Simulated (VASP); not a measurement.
Input of a VASP 6.6.1 run:

Contents of INCAR:

```
SYSTEM = Os
  ALGO = Normal
  EDIFF = 1E-8
  ENCUT = 520
  GGA = PS
  GGA_COMPAT = .False.
  ISIF = 2
  ISMEAR = -1
  LASPH = .True.
  LCHARG = .False.
  LEFG = .True.
  LREAL = .False.
  LWAVE = .False.
  NBANDS = 10
  NELM = 120
  PREC = Accurate
  SIGMA = 0.05
```

KPOINTS

```
k-points
0
Gamma
  14 14 14
  0 0 0
```

File POSCAR:

```
Os
1.0
    0.0000000000      1.9450000000      2.0033500000
    1.9450000000      0.0000000000      2.0033500000
    1.9450000000      1.9450000000      0.0000000000
Os
1
Direct
    0.0000000000      0.0000000000      0.0000000000
```

Potentials or basis: VASP PAW PBE potentials, release 64 (Os).

The run is started by

```bash
$ cat potpaw_PBE.64/Os/POTCAR > POTCAR
$ mpirun -np 1 vasp_std > vasp.out
```

(1) Estimate the pressure.

(2) Estimate the band gap on the k mesh.

Answers

(1) -28.9 GPa.

(2) zero (bands 4 and 5 overlap by 3.58 eV).

Caveat: the cell differs from its parent crystal (zz strain of +3 %); the stress differs along the axes, from -34 to -26 GPa; without QUAD_EFG the Cq values of the log hold for a quadrupole moment of 1 mb, not for the nuclei; the PAW data sets were made with another functional, which shifts forces and pressure a little; spin-orbit coupling is left out, which moves the levels of the heavy elements.

Time and hardware: the VASP run behind this took 79 s of wall time on one MPI rank of Intel Xeon 8481C. The host was shared, so the time is rough.
